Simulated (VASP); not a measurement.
# Co (Pm-3m) in VASP: single point with r2SCAN

Aim: the single point of Co with r2SCAN.

All numbers are computed with VASP 6.6.1; they aren't measurements. Logs are shortened: lines on timing, memory, paths and dates and some standing lists are left out, and cuts for length are marked.

## Step 1: The cell of the first run

It takes space group Pm-3m (No. 221, cubic). The conventional cell has a = 2.250 Å, b = 2.250 Å, c = 2.250 Å, α = 90.00°, β = 90.00°, γ = 90.00°. Within 3.0 Å of Co (site symmetry m-3m) lie 6 Co at 2.25 Å.

This isn't the form of Co at room conditions, which is hcp.

## Step 2: Single point, r2SCAN, collinear spin, ferromagnetic start

File POSCAR:

```
Co
1.0
    0.0000000000      2.2498725961      2.2498725961
    2.2498725961      0.0000000000      2.2498725961
    2.2498725961      2.2498725961      0.0000000000
Co
2
Direct
    0.0000000000      0.0000000000      0.0000000000
    0.5000000000      0.5000000000      0.5000000000
```

File INCAR.step1:

```
SYSTEM = Co
PREC = Accurate ; ENCUT = 660
ISMEAR = -1 ; SIGMA = 0.1
LREAL = .False. ; LASPH = .True.
NELM = 200 ; ISPIN = 2
MAGMOM = 2.018 2.018 ; LMAXMIX = 4
NBANDS = 20 ; GGA = PE
ALGO = Normal ; EDIFF = 1E-5
LWAVE = .True. ; LCHARG = .False.
GGA_COMPAT = .False.
```

File INCAR.step2:

```
SYSTEM = Co
PREC = Accurate ; ENCUT = 660
EDIFF = 1E-6 ; ISMEAR = -1
SIGMA = 0.1 ; LREAL = .False.
LASPH = .True. ; NELM = 200
ALGO = Normal ; ISIF = 2
LWAVE = .False. ; LCHARG = .False.
ISPIN = 2 ; MAGMOM = 2.018 2.018
LORBIT = 11 ; LMAXMIX = 4
METAGGA = R2SCAN ; LMIXTAU = .True.
NBANDS = 20 ; ISTART = 1
GGA_COMPAT = .False.
```

File KPOINTS:

```
regular mesh
0
Gamma
  6 6 6
  0 0 0
```

Potentials or basis: VASP PAW PBE potentials, release 64 (Co).

The run is started by

```sh
cat potpaw_PBE.64/Co/POTCAR > POTCAR
cp INCAR.step1 INCAR
mpirun -np 1 vasp_std > vasp.out
cp INCAR.step2 INCAR
mpirun -np 1 vasp_std > vasp.out
```

OUTCAR:

```text
SYSTEM = Co
   PREC = Accurate
   ENCUT = 660
   EDIFF = 1E-6
   ISMEAR = -1
   LREAL = .False.
   LASPH = .True.
   NELM = 200
   ISIF = 2
   ISPIN = 2
   LORBIT = 11
   METAGGA = R2SCAN
   ISTART = 1

 ion  position               nearest neighbor table
   1  0.000  0.000  0.000-   2 2.25   2 2.25   2 2.25   2 2.25   2 2.25   2 2.25
   2  0.500  0.500  0.500-   1 2.25   1 2.25   1 2.25   1 2.25   1 2.25   1 2.25

  LATTYP: Found a face centered cubic cell.
 ALAT       =     4.4997451922

  Lattice vectors:

 A1 = (   0.0000000000,   2.2498725961,   2.2498725961)
 A2 = (   2.2498725961,   0.0000000000,   2.2498725961)
 A3 = (   2.2498725961,   2.2498725961,   0.0000000000)

Analysis of symmetry for initial positions (statically):
=====================================================================
 Subroutine PRICEL returns following result:

  LATTYP: Found a simple cubic cell.
 ALAT       =     2.2498725961

  Lattice vectors:

 A1 = (  -2.2498725961,   0.0000000000,   0.0000000000)
 A2 = (   0.0000000000,   0.0000000000,   2.2498725961)
 A3 = (   0.0000000000,   2.2498725961,   0.0000000000)

   2 primitive cells build up your supercell.

 Routine SETGRP: Setting up the symmetry group for a
 face centered cubic supercell.

 Subroutine GETGRP returns: Found 48 space group operations
 (whereof 48 operations were pure point group operations)
 out of a pool of 48 trial point group operations.

The static configuration has the point symmetry O_h .

Analysis of symmetry for dynamics (positions and initial velocities):
=====================================================================
 Subroutine PRICEL returns following result:

  LATTYP: Found a simple cubic cell.
 ALAT       =     2.2498725961

  Lattice vectors:

 A1 = (  -2.2498725961,   0.0000000000,   0.0000000000)
 A2 = (   0.0000000000,   0.0000000000,   2.2498725961)
 A3 = (   0.0000000000,   2.2498725961,   0.0000000000)

   2 primitive cells build up your supercell.

 Routine SETGRP: Setting up the symmetry group for a
 face centered cubic supercell.

 Subroutine GETGRP returns: Found 48 space group operations
 (whereof 48 operations were pure point group operations)
 out of a pool of 48 trial point group operations.

The dynamic configuration has the point symmetry O_h .

Analysis of structural, dynamic, and magnetic symmetry:
=====================================================================
 Subroutine PRICEL returns following result:

  LATTYP: Found a simple cubic cell.
 ALAT       =     2.2498725961

  Lattice vectors:

 A1 = (  -2.2498725961,   0.0000000000,   0.0000000000)
 A2 = (   0.0000000000,   0.0000000000,   2.2498725961)
 A3 = (   0.0000000000,   2.2498725961,   0.0000000000)

   2 primitive cells build up your supercell.

 Routine SETGRP: Setting up the symmetry group for a
 face centered cubic supercell.

 Subroutine GETGRP returns: Found 48 space group operations
 (whereof 48 operations were pure point group operations)
 out of a pool of 48 trial point group operations.

The overall configuration has the point symmetry O_h .

 Subroutine INISYM returns: Found 48 space group operations
 (whereof 48 operations are pure point group operations),
 and found     2 'primitive' translations

----------------------------------------------------------------------------------------

                                     Primitive cell

  volume of cell :      11.3887

  direct lattice vectors                    reciprocal lattice vectors
    -2.249872596  0.000000000  0.000000000    -0.444469612  0.000000000  0.000000000
     0.000000000  0.000000000  2.249872596     0.000000000  0.000000000  0.444469612
     0.000000000  2.249872596  0.000000000     0.000000000  0.444469612  0.000000000

  length of vectors
     2.249872596  2.249872596  2.249872596     0.444469612  0.444469612  0.444469612

  position of ions in fractional coordinates (direct lattice)
     0.000000000  0.000000000  0.000000000

  ion indices of the primitive-cell ions
   primitive index   ion index
                 1           1

----------------------------------------------------------------------------------------

 KPOINTS: regular mesh

Automatic generation of k-mesh.
 Grid dimensions read from file:
 generate k-points for:    6    6    6

 Generating k-lattice:

  Cartesian coordinates                     Fractional coordinates (reciprocal lattice)
    -0.037039134  0.037039134  0.037039134     0.166666667  0.000000000  0.000000000
     0.037039134 -0.037039134  0.037039134     0.000000000  0.166666667  0.000000000
     0.037039134  0.037039134 -0.037039134     0.000000000  0.000000000  0.166666667

  Length of vectors
     0.064153663  0.064153663  0.064153663

  Shift w.r.t. Gamma in fractional coordinates (k-lattice)
     0.000000000  0.000000000  0.000000000

 Subroutine IBZKPT returns following result:
 ===========================================

 Found     16 irreducible k-points:

 Following reciprocal coordinates:
            Coordinates               Weight
  0.000000  0.000000  0.000000      1.000000
  0.166667  0.000000  0.000000      8.000000
  0.333333  0.000000  0.000000      8.000000
  0.500000  0.000000  0.000000      4.000000
  0.166667  0.166667  0.000000      6.000000
  0.333333  0.166667  0.000000     24.000000
[... 8 lines left out ...]
 -0.333333  0.333333  0.166667     24.000000
 -0.333333  0.500000  0.166667     12.000000
   k-points           NKPTS =     16   k-points in BZ     NKDIM =     16   number of bands    NBANDS=     20
   number of dos      NEDOS =    301   number of ions     NIONS =      2
   total plane-waves  NPLWV =  21952
   dimension x,y,z NGX =    28 NGY =   28 NGZ =   28
   dimension x,y,z NGXF=    56 NGYF=   56 NGZF=   56
   ions per type =               2
   NGX,Y,Z   is equivalent  to a cutoff of  14.63, 14.63, 14.63 a.u.
   NGXF,Y,Z  is equivalent  to a cutoff of  29.26, 29.26, 29.26 a.u.
 SYSTEM =  Co
   PREC   = accura    normal or accurate (medium, high low for compatibility)
   ISTART =      1    job   : 0-new  1-cont  2-samecut
   ICHARG =      0    charge: 1-file 2-atom 10-const
   ISPIN  =      2    spin polarized calculation?
   LNONCOLLINEAR =      F non collinear calculations
   LSORBIT =      F    spin-orbit coupling
   LASPH  =      T    aspherical Exc in radial PAW
   ENCUT  =  660.0 eV  48.51 Ry    6.96 a.u.   6.67  6.67  6.67*2*pi/ulx,y,z
   NELM   =    200;   NELMIN=  2; NELMDL=  0     # of ELM steps
   EDIFF  = 0.1E-05   stopping-criterion for ELM
   LREAL  =      F    real-space projection
   EDIFFG = 0.1E-04   stopping-criterion for IOM
   NSW    =      0    number of steps for IOM
   IBRION =     -1    ionic relax: 0-MD 1-quasi-New 2-CG
   NFREE  =      0    steps in history (QN), initial steepest desc. (CG)
   ISIF   =      2    stress and relaxation
   ISYM   =      2    0-nonsym 1-usesym 2-fastsym
   POTIM  = 0.5000    time-step for ionic-motion
   TEBEG  =    0.0;   TEEND  =   0.0 temperature during run
   PSTRESS=    0.0 pullay stress
   NELECT =      18.0000    total number of electrons
   NUPDOWN=      -1.0000    fix difference up-down
   EMIN   =  10.00;   EMAX   =-10.00  energy-range for DOS
   EFERMI =   0.00;   METHOD = LEGACY
   ISMEAR =    -1;   SIGMA  =   0.10  broadening in eV -4-tet -1-fermi 0-gaus
   EFERMI_NEDOS =   21; number of points for ismear=-14 and -15
   IALGO  =     38    algorithm
   IMIX   =      4    mixing-type and parameters
     AMIX     =   0.40;   BMIX     =  1.00
     AMIX_MAG =   1.60;   BMIX_MAG =  1.00
  volume/ion in A,a.u.               =      11.39        76.85
  Fermi-wavevector in a.u.,A,eV,Ry     =   1.513553  2.860201 31.168822  2.290844
  Thomas-Fermi vector in A             =   2.623329
   LORBIT       =     11    0 simple, 1 ext, 2 COOP (PROOUT), +10 PAW based schemes
   METAGGA = R2SCAN    functional components
   LHFCALC =     F    Hartree Fock is set to
   AEXX    =    0.0000 exact exchange contribution
   IVDW    =     0    specifies the selected vdW correction
   LEPSILON=     F    determine dielectric tensor
   LRPA    =     F    only Hartree local field effects (RPA)
 spin polarized calculation
  energy-cutoff  :      660.00
  volume of cell :       22.78
 maximum number of plane-waves:       899
 NGX is ok and might be reduce to    28

 number of electron      18.0000000 magnetization       3.7341615

 Free energy of the ion-electron system (eV)
  ---------------------------------------------------
  ext. energy  EPLUGINS =         0.00000000
  ---------------------------------------------------
  free energy    TOTEN  =       -24.84165040 eV

  energy without entropy =      -24.76172625  energy(sigma->0) =      -24.80168833

 E-fermi :  10.1685     XC(G=0): -14.1687

 val. band max:       10.1619587126   @ k =   0.5000   0.3333   0.0000
 cond. band min:      10.2092352473   @ k =  -0.3333   0.1667   0.0000
 fundamental gap:      0.0472765347
 Fermi energy:        10.1685191718

 spin component 1

 k-point     1 :       0.0000    0.0000    0.0000
  band No.  band energies     occupation
      1       0.6628      1.00000
      2       4.5997      1.00000
      3       4.5997      1.00000
      4       4.6627      1.00000
      5       4.6627      1.00000
      6       4.6627      1.00000
[... 12 lines left out ...]
     19      31.0281      0.00000
     20      31.0281      0.00000

 k-point     2 :       0.1667    0.0000    0.0000
  band No.  band energies     occupation
      1       1.3499      1.00000
      2       4.6614      1.00000
      3       4.8407      1.00000
      4       4.8407      1.00000
      5       4.9373      1.00000
      6       4.9373      1.00000
[... 12 lines left out ...]
     19      29.5480      0.00000
     20      29.6795      0.00000
[... 280 lines left out ...]
      2       4.6678      1.00000
      3       5.5294      1.00000
      4       5.5294      1.00000
      5       6.9211      1.00000
      6       6.9211      1.00000
[... 12 lines left out ...]
     19      35.3098      0.00000
     20      35.3098      0.00000

 k-point    16 :      -0.3333    0.5000    0.1667
  band No.  band energies     occupation
      1       4.0715      1.00000
      2       5.1440      1.00000
      3       5.4402      1.00000
      4       5.5293      1.00000
      5       5.9203      1.00000
      6       7.0524      1.00000
[... 12 lines left out ...]
     19      37.8958      0.00000
     20      40.3905      0.00000
 Fermi energy:        10.1685191718

 spin component 2

 k-point     1 :       0.0000    0.0000    0.0000
  band No.  band energies     occupation
      1       0.4162      1.00000
      2       6.1120      1.00000
      3       6.1120      1.00000
      4       7.1401      1.00000
      5       7.1404      1.00000
      6       7.1404      1.00000
[... 12 lines left out ...]
     19      31.9971      0.00000
     20      31.9973      0.00000

 k-point     2 :       0.1667    0.0000    0.0000
  band No.  band energies     occupation
      1       1.1192      1.00000
      2       6.3666      1.00000
      3       6.3666      1.00000
      4       6.9996      1.00000
      5       7.4743      1.00000
      6       7.4745      1.00000
[... 12 lines left out ...]
     19      30.3315      0.00000
     20      30.4577      0.00000
[... 281 lines left out ...]
      3       7.1422      1.00000
      4       7.1423      1.00000
      5       8.5278      1.00000
      6       8.5278      1.00000
[... 12 lines left out ...]
     19      35.8012      0.00000
     20      35.8012      0.00000

 k-point    16 :      -0.3333    0.5000    0.1667
  band No.  band energies     occupation
      1       5.9451      1.00000
      2       6.3317      1.00000
      3       7.0019      1.00000
      4       7.0402      1.00000
      5       7.4083      1.00000
      6       9.9168      0.92535
[... 12 lines left out ...]
     19      38.0206      0.00000
     20      40.6251      0.00000

------------------------ aborting loop because EDIFF is reached ----------------------------------------

  FORCE on cell =-STRESS in cart. coord.  units (eV):
  Direction    XX          YY          ZZ          XY          YZ          ZX
  --------------------------------------------------------------------------------------
  -------------------------------------------------------------------------------------
  Total        2.5882595      2.5882595      2.5882595      0.0000000      0.0000000      0.0000000
  in kB      182.0600336    182.0600336    182.0600336      0.0000000      0.0000000      0.0000000
  external PRESSURE =     182.0600336 kB  Pullay stress =       0.0000000 kB

 VOLUME and BASIS-vectors are now :
 -----------------------------------------------------------------------------
  energy-cutoff  :      660.00
  volume of cell :       22.78
      direct lattice vectors                 reciprocal lattice vectors
     0.000000000  2.249872596  2.249872596    -0.222234806  0.222234806  0.222234806
     2.249872596  0.000000000  2.249872596     0.222234806 -0.222234806  0.222234806
     2.249872596  2.249872596  0.000000000     0.222234806  0.222234806 -0.222234806

 POSITION                                       TOTAL-FORCE (eV/Angst)
 -----------------------------------------------------------------------------------
      0.00000      0.00000      0.00000         0.000000     -0.000000      0.000000
      2.24987      2.24987      2.24987        -0.000000      0.000000     -0.000000
 -----------------------------------------------------------------------------------
    total drift:                                0.000000      0.000000      0.000000

  FREE ENERGIE OF THE ION-ELECTRON SYSTEM (eV)
  ---------------------------------------------------
  free  energy   TOTEN  =       -24.8416504047 eV

  energy  without entropy=      -24.7617262456  energy(sigma->0) =      -24.80168833

 total charge

# of ion       s       p       d       tot
------------------------------------------
    1        0.554   0.519   7.326   8.399
    2        0.554   0.519   7.326   8.399
--------------------------------------------------
tot          1.108   1.038  14.652  16.799

 magnetization (x)

# of ion       s       p       d       tot
------------------------------------------
    1        0.010  -0.027   1.923   1.907
    2        0.010  -0.027   1.923   1.907
--------------------------------------------------
tot          0.021  -0.054   3.847   3.814
```

It took 73 s on 1 thread of Intel Xeon 8481C, shared host; peak memory 0.19 GiB.

Results:

| Property | Result |
| --- | --- |
| Free energy | -24.8417 eV |
| Pressure | 18.2 GPa |
| Net moment | 3.73 μB per cell |
| Site moments | Co +1.91 μB |
| Valence electrons inside the program's atomic spheres | Co 8.40 |

Caveat: the k points lie up to 0.40 Å⁻¹ apart; the PAW data sets were made with another functional, which shifts forces and pressure a little.
